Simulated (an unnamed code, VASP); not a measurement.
## One calculation of Ga3Si2N, two programs

```
Ga Si N
1.0
     5.51823    0.00000    0.00000
    -2.75912    4.77893    0.00000
     0.00000    0.00000    4.24912
Ga Si N
3 2 1
Direct
  0.50000 0.50000 0.50000
  0.50000 0.00000 0.50000
  0.00000 0.50000 0.50000
  0.66667 0.33333 0.00000
  0.33333 0.66667 0.00000
  0.00000 0.00000 0.00000
```

Change from the starting cell: species swapped into the EuAl2Ag3 type (P6/mmm, No. 191).

Alike in both runs: functional PBE; k mesh 6 × 6 × 4; occupations gaussian, width 0.1 eV; collinear spin.

The unnamed code relaxed the structure, and its values are those at the end. VASP's run is a single point on that final structure, the one shown.

|  | VASP | unnamed code |
| --- | --- | --- |
| version | VASP 6.6.1 | unnamed code |
| potentials or method | VASP PAW PBE potentials, release 64 (Ga_d, Si, N) | scalar-relativistic, plane waves, PAW |
| plane-wave cutoff (eV) | 600 | 420 |
| valence electrons in the cell | 52 | 52 |

```tsv
	VASP	unnamed code	unnamed code less VASP
gap on the k mesh at the Fermi level (eV)	none	none	-
pressure (GPa)	0.2	0.2	-0.01
net moment per atom (μB)	0.37	0.37	0.000
size of the moment on the site where the two differ most (μB)	1.45	2.06	+0.613
```

Site moments also hang on the region over which each program counts them. A gap of «none» marks a metal or a gap that the smearing closes.

The k mesh is coarse, so the values compare programs but aren't converged.

Run times:

- unnamed code: 65 s of wall time on 1 thread of an Arm Neoverse V1, started by `dft run input.yaml --threads 1 --pin off --max-ram 2048MiB --backend cpu --events-out ev --progress --plain --runs-dir out`.

Each time is that of a single run on a host shared with other jobs, which can slow it. The unnamed code's time covers its whole relaxation, of 5 steps. The unnamed code was a development build. These times show the scale of the cost.
